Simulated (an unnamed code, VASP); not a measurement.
**One calculation of MgCdS, two programs**

```xyz
3
Lattice="4.5190 0.0000 0.0000 0.0000 4.5190 0.0000 0.0000 0.0000 4.5558" Properties=species:S:1:pos:R:3 pbc="T T T"
Mg    2.2595    2.2595    2.2779
Cd    0.0000    0.0000    2.2779
S     2.2595    2.2595    0.0000
```

Alike in both runs: functional PBE; k mesh 6 × 6 × 4; occupations gaussian, width 0.1 eV; no spin polarisation.

The unnamed code relaxed the structure, and its values are those at the end. VASP's run is a single point on that final structure, the one shown.

|  | VASP | unnamed code |
| --- | --- | --- |
| version | VASP 6.6.1 | unnamed code |
| potentials or method | VASP PAW PBE potentials, release 64 (Mg, Cd, S) | scalar-relativistic, plane waves, PAW |
| plane-wave cutoff (eV) | 600 | 420 |
| valence electrons in the cell | 20 | 36 |

```csv
,VASP,unnamed code,unnamed code less VASP
gap on the k mesh at the Fermi level (eV),0.28,0.28,+0.001
least direct gap on the mesh (eV),0.37,0.38,+0.002
pressure (GPa),0.0,0.0,+0.06
```

The functional is the same, so the differences come from potentials, cutoffs and numerics. VASP's potentials hold 20 valence electrons a cell and the unnamed code's 36, so a difference there can come from the potentials and not from the codes.

Cost of the runs:

|  | unnamed code | VASP |
| --- | --- | --- |
| wall time | 40 s | not given |
| run on | 1 thread | 1 core |
| processor | Arm Neoverse V2 | Intel Xeon 8259CL |
| launch command | `dft run input.yaml --threads 1 --pin off --max-ram 2560MiB --backend cpu --events-out ev --progress --plain --runs-dir out` | `mpirun -np 1 vasp_std > vasp.out` |

Each run was timed once on a host shared with other jobs, which can slow it. The unnamed code's time covers its whole relaxation, of 13 steps. The unnamed code was a development build.
